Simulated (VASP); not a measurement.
# CuO (rocksalt type) (Fm-3m) in VASP: further runs, part 2 of 3

VASP 6.6.1. The steps go on from the part before.

## 3. Electric field gradients, PBE (volume scaled by 0.975)

The input, INCAR:

```
PREC = Accurate
ENCUT = 520
EDIFF = 1E-8
ISMEAR = -1
SIGMA = 0.08
LREAL = False
LASPH = True
NELM = 60
ALGO = Normal
ISIF = 2
LWAVE = False
LCHARG = False
GGA = PE
LEFG = True
NBANDS = 16
```

The input, KPOINTS:

```
regular mesh
0
Gamma
  16 16 16
```

The input, POSCAR:

```
CuO
1.0
    0.0000000000      2.1046977354      2.1046977354
    2.1046977354      0.0000000000      2.1046977354
    2.1046977354      2.1046977354      0.0000000000
Cu O
1 1
Direct
    0.0000000000      0.0000000000      0.0000000000
    0.5000000000      0.5000000000      0.5000000000
```

Potentials or basis: VASP PAW PBE potentials, release 64 (Cu, O).

The run is started by

```
> cat potpaw_PBE.64/Cu/POTCAR potpaw_PBE.64/O/POTCAR > POTCAR
> mpirun -np 1 vasp_std > vasp.out
```

OUTCAR:

```text
PREC = Accurate
   ENCUT = 520
   EDIFF = 1E-8
   ISMEAR = -1
   LREAL = False
   LASPH = True
   NELM = 60
   ISIF = 2
   GGA = PE

 ion  position               nearest neighbor table
   1  0.000  0.000  0.000-   2 2.10   2 2.10   2 2.10   2 2.10   2 2.10   2 2.10
   2  0.500  0.500  0.500-   1 2.10   1 2.10   1 2.10   1 2.10   1 2.10   1 2.10

  LATTYP: Found a face centered cubic cell.
 ALAT       =     4.2093954708

  Lattice vectors:

 A1 = (   0.0000000000,   2.1046977354,   2.1046977354)
 A2 = (   2.1046977354,   0.0000000000,   2.1046977354)
 A3 = (   2.1046977354,   2.1046977354,   0.0000000000)

Analysis of symmetry for initial positions (statically):
=====================================================================
 Subroutine PRICEL returns:
 Original cell was already a primitive cell.

 Routine SETGRP: Setting up the symmetry group for a
 face centered cubic supercell.

 Subroutine GETGRP returns: Found 48 space group operations
 (whereof 48 operations were pure point group operations)
 out of a pool of 48 trial point group operations.

The static configuration has the point symmetry O_h .

Analysis of symmetry for dynamics (positions and initial velocities):
=====================================================================
 Subroutine PRICEL returns:
 Original cell was already a primitive cell.

 Routine SETGRP: Setting up the symmetry group for a
 face centered cubic supercell.

 Subroutine GETGRP returns: Found 48 space group operations
 (whereof 48 operations were pure point group operations)
 out of a pool of 48 trial point group operations.

The dynamic configuration has the point symmetry O_h .

 Subroutine INISYM returns: Found 48 space group operations
 (whereof 48 operations are pure point group operations),
 and found     1 'primitive' translations

----------------------------------------------------------------------------------------

                                     Primitive cell

  volume of cell :      18.6466

  direct lattice vectors                    reciprocal lattice vectors
     0.000000000  2.104697735  2.104697735    -0.237563804  0.237563804  0.237563804
     2.104697735  0.000000000  2.104697735     0.237563804 -0.237563804  0.237563804
     2.104697735  2.104697735  0.000000000     0.237563804  0.237563804 -0.237563804

  length of vectors
     2.976492082  2.976492082  2.976492082     0.411472578  0.411472578  0.411472578

  position of ions in fractional coordinates (direct lattice)
     0.000000000  0.000000000  0.000000000
     0.500000000  0.500000000  0.500000000

  ion indices of the primitive-cell ions
   primitive index   ion index
                 1           1
                 2           2

----------------------------------------------------------------------------------------

 KPOINTS: regular mesh

Automatic generation of k-mesh.
 Grid dimensions read from file:
 generate k-points for:   16   16   16

 Generating k-lattice:

[... 64 lines left out ...]
   NSW    =      0    number of steps for IOM
   IBRION =     -1    ionic relax: 0-MD 1-quasi-New 2-CG
   NFREE  =      0    steps in history (QN), initial steepest desc. (CG)
   ISIF   =      2    stress and relaxation
   ISYM   =      2    0-nonsym 1-usesym 2-fastsym
   POTIM  = 0.5000    time-step for ionic-motion
   TEBEG  =    0.0;   TEEND  =   0.0 temperature during run
   PSTRESS=    0.0 pullay stress
   NELECT =      17.0000    total number of electrons
   NUPDOWN=      -1.0000    fix difference up-down
   EMIN   =  10.00;   EMAX   =-10.00  energy-range for DOS
   EFERMI =   0.00;   METHOD = LEGACY
   ISMEAR =    -1;   SIGMA  =   0.08  broadening in eV -4-tet -1-fermi 0-gaus
   EFERMI_NEDOS =   21; number of points for ismear=-14 and -15
   IALGO  =     38    algorithm
   IMIX   =      4    mixing-type and parameters
     AMIX     =   0.40;   BMIX     =  1.00
     AMIX_MAG =   1.60;   BMIX_MAG =  1.00
  volume/ion in A,a.u.               =       9.32        62.92
  Fermi-wavevector in a.u.,A,eV,Ry     =   1.587418  2.999786 34.285282  2.519897
  Thomas-Fermi vector in A             =   2.686579
   LORBIT       =      0    0 simple, 1 ext, 2 COOP (PROOUT), +10 PAW based schemes
   GGA     = PE    functional components
   LHFCALC =     F    Hartree Fock is set to
   AEXX    =    0.0000 exact exchange contribution
   IVDW    =     0    specifies the selected vdW correction
   LEPSILON=     F    determine dielectric tensor
   LRPA    =     F    only Hartree local field effects (RPA)
 non-spin polarized calculation
  energy-cutoff  :      520.00
  volume of cell :       18.65
 maximum number of plane-waves:       531
 NGX is ok and might be reduce to    24
   NGX = 11   NGY = 11   NGZ = 11

 number of electron      16.9999996 magnetization

 Free energy of the ion-electron system (eV)
  ---------------------------------------------------
  ext. energy  EPLUGINS =         0.00000000
  ---------------------------------------------------
  free energy    TOTEN  =        -9.54166003 eV

  energy without entropy =       -9.51172943  energy(sigma->0) =       -9.52669473

 E-fermi :   6.4542     XC(G=0): -12.5222

 val. band max:        6.4381986932   @ k =  -0.4375   0.2500   0.0625
 cond. band min:       6.4585382975   @ k =   0.3750   0.2500   0.1250
 fundamental gap:      0.0203396043
 Fermi energy:         6.4542323098

 k-point     1 :       0.0000    0.0000    0.0000
  band No.  band energies     occupation
      1     -13.2657      2.00000
      2       3.9295      2.00000
      3       3.9295      2.00000
      4       3.9295      2.00000
      5       4.0218      2.00000
      6       4.0218      2.00000
[... 433 lines left out ...]
      3       3.1240      2.00000
      4       3.3990      2.00000
      5       3.9670      2.00000
      6       4.1059      2.00000
[... 8 lines left out ...]
     15      26.6385      0.00000
     16      28.3555      0.00000

 [... further k-points ...]
[... 5 lines left out ...]
  --------------------------------------------------------------------------------------
  -------------------------------------------------------------------------------------
  Total        0.5882472      0.5882472      0.5882472      0.0000000      0.0000000     -0.0000000
  in kB       50.5441912     50.5441912     50.5441912      0.0000000      0.0000000     -0.0000000
  external PRESSURE =      50.5441912 kB  Pullay stress =       0.0000000 kB

 VOLUME and BASIS-vectors are now :
 -----------------------------------------------------------------------------
  energy-cutoff  :      520.00
  volume of cell :       18.65
      direct lattice vectors                 reciprocal lattice vectors
     0.000000000  2.104697735  2.104697735    -0.237563804  0.237563804  0.237563804
     2.104697735  0.000000000  2.104697735     0.237563804 -0.237563804  0.237563804
     2.104697735  2.104697735  0.000000000     0.237563804  0.237563804 -0.237563804

 POSITION                                       TOTAL-FORCE (eV/Angst)
 -----------------------------------------------------------------------------------
      0.00000      0.00000      0.00000         0.000000      0.000000      0.000000
      2.10470      2.10470      2.10470        -0.000000     -0.000000     -0.000000
 -----------------------------------------------------------------------------------
    total drift:                                0.000000     -0.000000     -0.000000

  FREE ENERGIE OF THE ION-ELECTRON SYSTEM (eV)
  ---------------------------------------------------
  free  energy   TOTEN  =        -9.5416600321 eV

  energy  without entropy=       -9.5117294268  energy(sigma->0) =       -9.52669473

 Electric field gradients (V/A^2)
---------------------------------------------------------------------
 ion       V_xx      V_yy      V_zz      V_xy      V_xz      V_yz
---------------------------------------------------------------------
   1      -0.000     0.000    -0.000     0.000     0.000     0.000
   2      -0.000    -0.000    -0.000    -0.002    -0.002    -0.002
---------------------------------------------------------------------

 Electric field gradients after diagonalization (V/A^2)
 (convention: |V_zz| > |V_xx| > |V_yy|)
----------------------------------------------------------------------
 ion       V_xx      V_yy      V_zz     asymmetry (V_yy - V_xx)/ V_zz
----------------------------------------------------------------------
   1      -0.000    -0.000     0.000       0.000
   2       0.002     0.002    -0.004       0.000
----------------------------------------------------------------------

           NMR quadrupolar parameters

 Cq : quadrupolar parameter    Cq=e*Q*V_zz/h
 eta: asymmetry parameters     (V_yy - V_xx)/ V_zz
 Q  : nuclear electric quadrupole moment in mb (millibarn)
----------------------------------------------------------------------
 ion       Cq(MHz)       eta       Q (mb)
----------------------------------------------------------------------
   1       0.000       0.000       1.000
   2      -0.000       0.000       1.000
----------------------------------------------------------------------
```

Wall time 67 s (1 thread of Intel Xeon 8259CL, shared host); peak memory 0.17 GiB.

What came out:

- Free energy: -9.5417 eV
- Pressure: 5.1 GPa

Caveat: the cell differs from its parent crystal (volume scaled by 0.975); without QUAD_EFG the Cq values of the log hold for a quadrupole moment of 1 mb, not for the nuclei; an odd number of electrons without spin polarisation forces a metal; a magnetic or distorted state may lie lower; semilocal functionals often make such compounds metallic where correlation or magnetic order opens a gap, which also shifts bond lengths.

## 4. Electric field gradients, PBE

This run uses another cell than the first one, of 9.56 Å³/atom, 1.053 times its volume.

The input, INCAR:

```
PREC = Accurate ; ENCUT = 520
EDIFF = 1E-8 ; ISMEAR = -1
SIGMA = 0.08 ; LREAL = F
LASPH = T ; NELM = 100
ALGO = Normal ; ISIF = 2
LWAVE = F ; LCHARG = F
GGA = PE ; LEFG = T
NBANDS = 16
```

KPOINTS is that of step 3.

The input, POSCAR:

```
CuO
1.0
    0.0000000000      2.1225350073      2.1225350073
    2.1225350073      0.0000000000      2.1225350073
    2.1225350073      2.1225350073      0.0000000000
Cu O
1 1
Direct
    0.0000000000      0.0000000000      0.0000000000
    0.5000000000      0.5000000000      0.5000000000
```

Potentials or basis: VASP PAW PBE potentials, release 64 (Cu, O).

The run is started by

```
> cat potpaw_PBE.64/Cu/POTCAR potpaw_PBE.64/O/POTCAR > POTCAR
> mpirun -np 1 vasp_std > vasp.out
```

OUTCAR:

```text
PREC = Accurate
   ENCUT = 520
   EDIFF = 1E-8
   ISMEAR = -1
   LREAL = F
   LASPH = T
   NELM = 100
   ISIF = 2
   GGA = PE

 ion  position               nearest neighbor table
   1  0.000  0.000  0.000-   2 2.12   2 2.12   2 2.12   2 2.12   2 2.12   2 2.12
   2  0.500  0.500  0.500-   1 2.12   1 2.12   1 2.12   1 2.12   1 2.12   1 2.12

  LATTYP: Found a face centered cubic cell.
 ALAT       =     4.2450700146

  Lattice vectors:

 A1 = (   0.0000000000,   2.1225350073,   2.1225350073)
 A2 = (   2.1225350073,   0.0000000000,   2.1225350073)
 A3 = (   2.1225350073,   2.1225350073,   0.0000000000)

Analysis of symmetry for initial positions (statically):
=====================================================================
 Subroutine PRICEL returns:
 Original cell was already a primitive cell.

 Routine SETGRP: Setting up the symmetry group for a
 face centered cubic supercell.

 Subroutine GETGRP returns: Found 48 space group operations
 (whereof 48 operations were pure point group operations)
 out of a pool of 48 trial point group operations.

The static configuration has the point symmetry O_h .

Analysis of symmetry for dynamics (positions and initial velocities):
=====================================================================
 Subroutine PRICEL returns:
 Original cell was already a primitive cell.

 Routine SETGRP: Setting up the symmetry group for a
 face centered cubic supercell.

 Subroutine GETGRP returns: Found 48 space group operations
 (whereof 48 operations were pure point group operations)
 out of a pool of 48 trial point group operations.

The dynamic configuration has the point symmetry O_h .

 Subroutine INISYM returns: Found 48 space group operations
 (whereof 48 operations are pure point group operations),
[... 149 lines left out ...]

 k-point     1 :       0.0000    0.0000    0.0000
  band No.  band energies     occupation
      1     -13.3846      2.00000
      2       3.6602      2.00000
      3       3.6602      2.00000
      4       3.6602      2.00000
      5       3.7683      2.00000
      6       3.7683      2.00000
[... 433 lines left out ...]
      3       2.8888      2.00000
      4       3.1587      2.00000
      5       3.6959      2.00000
      6       3.8276      2.00000
[... 8 lines left out ...]
     15      26.0792      0.00000
     16      27.6962      0.00000

 [... further k-points ...]
[... 5 lines left out ...]
  --------------------------------------------------------------------------------------
  -------------------------------------------------------------------------------------
  Total        0.0314650      0.0314650      0.0314650      0.0000000      0.0000000      0.0000000
  in kB        2.6359933      2.6359933      2.6359933      0.0000000      0.0000000      0.0000000
  external PRESSURE =       2.6359933 kB  Pullay stress =       0.0000000 kB

 VOLUME and BASIS-vectors are now :
 -----------------------------------------------------------------------------
  energy-cutoff  :      520.00
  volume of cell :       19.12
      direct lattice vectors                 reciprocal lattice vectors
     0.000000000  2.122535007  2.122535007    -0.235567375  0.235567375  0.235567375
     2.122535007  0.000000000  2.122535007     0.235567375 -0.235567375  0.235567375
     2.122535007  2.122535007  0.000000000     0.235567375  0.235567375 -0.235567375

 POSITION                                       TOTAL-FORCE (eV/Angst)
 -----------------------------------------------------------------------------------
      0.00000      0.00000      0.00000         0.000000     -0.000000      0.000000
      2.12254      2.12254      2.12254        -0.000000      0.000000     -0.000000
 -----------------------------------------------------------------------------------
    total drift:                                0.000000     -0.000000     -0.000000

  FREE ENERGIE OF THE ION-ELECTRON SYSTEM (eV)
  ---------------------------------------------------
  free  energy   TOTEN  =        -9.5502174808 eV

  energy  without entropy=       -9.5193470645  energy(sigma->0) =       -9.53478227

 Electric field gradients (V/A^2)
---------------------------------------------------------------------
 ion       V_xx      V_yy      V_zz      V_xy      V_xz      V_yz
---------------------------------------------------------------------
   1       0.000     0.000     0.000     0.001     0.001     0.001
   2       0.000     0.000    -0.000    -0.002    -0.002    -0.002
---------------------------------------------------------------------

 Electric field gradients after diagonalization (V/A^2)
 (convention: |V_zz| > |V_xx| > |V_yy|)
----------------------------------------------------------------------
 ion       V_xx      V_yy      V_zz     asymmetry (V_yy - V_xx)/ V_zz
----------------------------------------------------------------------
   1      -0.001    -0.001     0.003       0.000
   2       0.002     0.002    -0.004       0.000
----------------------------------------------------------------------

           NMR quadrupolar parameters

 Cq : quadrupolar parameter    Cq=e*Q*V_zz/h
 eta: asymmetry parameters     (V_yy - V_xx)/ V_zz
 Q  : nuclear electric quadrupole moment in mb (millibarn)
----------------------------------------------------------------------
 ion       Cq(MHz)       eta       Q (mb)
----------------------------------------------------------------------
   1       0.000       0.000       1.000
   2      -0.000       0.000       1.000
----------------------------------------------------------------------
```

OSZICAR:

```text
N       E                     dE             d eps       ncg     rms          rms(c)
DAV:   1     0.838833277371E+02    0.83883E+02   -0.83095E+03  5192   0.162E+03
DAV:   2    -0.784179496280E+01   -0.91725E+02   -0.82194E+02  4976   0.281E+02
DAV:   3    -0.122393655257E+02   -0.43976E+01   -0.41725E+01  5896   0.612E+01
DAV:   4    -0.122819659443E+02   -0.42600E-01   -0.42580E-01  5296   0.587E+00
DAV:   5    -0.122825792325E+02   -0.61329E-03   -0.61328E-03  6320   0.729E-01    0.109E+01
DAV:   6    -0.110016395528E+02    0.12809E+01   -0.12660E+01  5680   0.101E+02    0.890E+00
DAV:   7    -0.958308548483E+01    0.14186E+01   -0.37974E+00  6000   0.794E+01    0.164E+00
DAV:   8    -0.956925131719E+01    0.13834E-01   -0.23774E-01  6736   0.577E+00    0.970E-01
DAV:   9    -0.955106507794E+01    0.18186E-01   -0.18730E-02  7584   0.466E+00    0.281E-01
DAV:  10    -0.955014316544E+01    0.92191E-03   -0.41793E-03  7200   0.183E+00    0.763E-02
DAV:  11    -0.955023608772E+01   -0.92922E-04   -0.79430E-04  7008   0.444E-01    0.407E-02
DAV:  12    -0.955022029368E+01    0.15794E-04   -0.10558E-04  6800   0.125E-01    0.129E-02
DAV:  13    -0.955021757842E+01    0.27153E-05   -0.83528E-06  6680   0.436E-02    0.100E-03
DAV:  14    -0.955021747939E+01    0.99025E-07   -0.23214E-07  5888   0.709E-03    0.687E-04
DAV:  15    -0.955021748079E+01   -0.13963E-08   -0.14095E-08  5016   0.292E-03
   1 F= -.95502175E+01 E0= -.95347823E+01  d E =-.308704E-01
```

stdout:

```text
POSCAR found type information on POSCAR CuO
 POSCAR found :  2 types and       2 ions
 scaLAPACK will be used
 LDA part: xc-table for (Slater+PW92), standard interpolation
 POSCAR, INCAR and KPOINTS ok, starting setup
 FFT: planning ... GRIDC
 FFT: planning ... GRID_SOFT
 FFT: planning ... GRID
 WAVECAR not read
 entering main loop
ion   1

ion   2
```

Run time: 74 s. Hardware: 1 thread of Intel Xeon 8259CL, shared host; peak memory 0.17 GiB.

What came out:

```yaml
Free_energy: -9.5502 eV
Pressure: 0.3 GPa
```

Caveat: without QUAD_EFG the Cq values of the log hold for a quadrupole moment of 1 mb, not for the nuclei; an odd number of electrons without spin polarisation forces a metal; a magnetic or distorted state may lie lower; semilocal functionals often make such compounds metallic where correlation or magnetic order opens a gap, which also shifts bond lengths. With open d or f shells a metallic result of PBE can be an artefact of self-interaction; +U or a hybrid may open a gap.

(Continued in part 3 of 3.)
